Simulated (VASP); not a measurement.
Runs of VASP 6.6.1 on Zr. The structure is that of space group Im-3m (No. 229), or close to it. The cells are those of the table. This isn't the form of Zr at room conditions, which is hcp.

```csv
cell,k mesh,gap on the mesh (eV),pressure (GPa)
"a = 3.149 Å, angles 109.5°, 1 atom",16 × 16 × 16,none,(a)
"a = 3.020 Å, angles 109.5°, 1 atom",16 × 16 × 16,none,2.9
"a = 3.159 Å, angles 109.1, 110.3, 109.1°, 1 atom",14 × 14 × 14,none,-8.4
"a = 2.926, b = 3.094, c = 3.094 Å, angles 110.5, 108.4, 108.4°, 1 atom",15 × 15 × 15,none,(b)
"a = 3.199 Å, angles 109.5°, 1 atom",16 × 16 × 16,none,-10.6
```

Alike in all rows: task single point; level PBEsol; potentials or basis VASP PAW PBE potentials, release 64 (Zr_sv); no spin polarisation; cutoff (eV) 500; smearing gaussian 0.1 eV.

Question: Fill in the values left out.

Answer: (a) -7.7; (b) -0.1.

Caveats: the PAW data sets were made with another functional, which shifts forces and pressure a little; the cell stands under tension (at least some runs).

A k mesh can miss the band edges, and the runs leave out spin-orbit coupling on Zr.

A gap of «none» marks levels without a gap at the run's occupations.

Cost: 5 timed runs behind this (PBEsol single point) took 36 to 90 s of wall time each (median 45 s), on one MPI rank of Intel Xeon 8259CL. Launch command: `mpirun -np 1 vasp_std > vasp.out`. The hosts were shared with other jobs.
